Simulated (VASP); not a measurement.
Write the native input for VASP 6.6.1 that does the following.

- Task: single point
- Functional: LDA
- Potentials or basis: VASP PAW LDA potentials, release 64 (Ce)
- Cutoff: 500 eV
- k mesh: 10 × 10 × 10
- Occupations: fermi-dirac, width 0.1 eV
- Spin: collinear spin, ferromagnetic start
- Starting moments: [1.0] μB
- Dipole correction: no
- Further INCAR settings: ALGO = Normal; EDIFF = 1e-06; NBANDS = 16

The structure of Ce lies in POSCAR:

```
Ce
1.0
    0.0000000000      2.6229124384      2.6229124384
    2.6229124384      0.0000000000      2.6229124384
    2.6229124384      2.6229124384      0.0000000000
Ce
1
Direct
    0.0000000000      0.0000000000      0.0000000000
```

These files were run (other wordings do the same):

INCAR

```
SYSTEM = Ce
ALGO = Normal ; EDIFF = 1E-6
ENCUT = 500 ; GGA = CA
GGA_COMPAT = .False. ; ISIF = 2
ISMEAR = -1 ; ISPIN = 2
LASPH = .True. ; LCHARG = .True.
LELF = .True. ; LMAXMIX = 6
LORBIT = 11 ; LREAL = .False.
LVHAR = .True. ; LWAVE = .False.
MAGMOM = 1 ; NBANDS = 16
NELM = 200 ; PREC = Accurate
SIGMA = 0.1
```

KPOINTS

```
k-points
0
Gamma
  10 10 10
  0 0 0
```

Potentials or basis: VASP PAW LDA potentials, release 64 (Ce).

Launch:

```console
$ cat potpaw_LDA.64/Ce/POTCAR > POTCAR
$ mpirun -np 1 vasp_std > vasp.out
```

It gave:

| Item | Value |
| --- | --- |
| Pressure | -8.5 GPa |
| Net moment | 0.85 μB per cell |
| Site moments | Ce +0.73 μB |
| Valence electrons inside the program's atomic spheres | Ce 9.65 |

Caveat: the magnetic or orbital state may not be the lowest; the cell stands under tension.

It took 79 s on 1 thread of Intel Xeon 8481C, with other jobs on the host, peak memory 0.19 GiB.
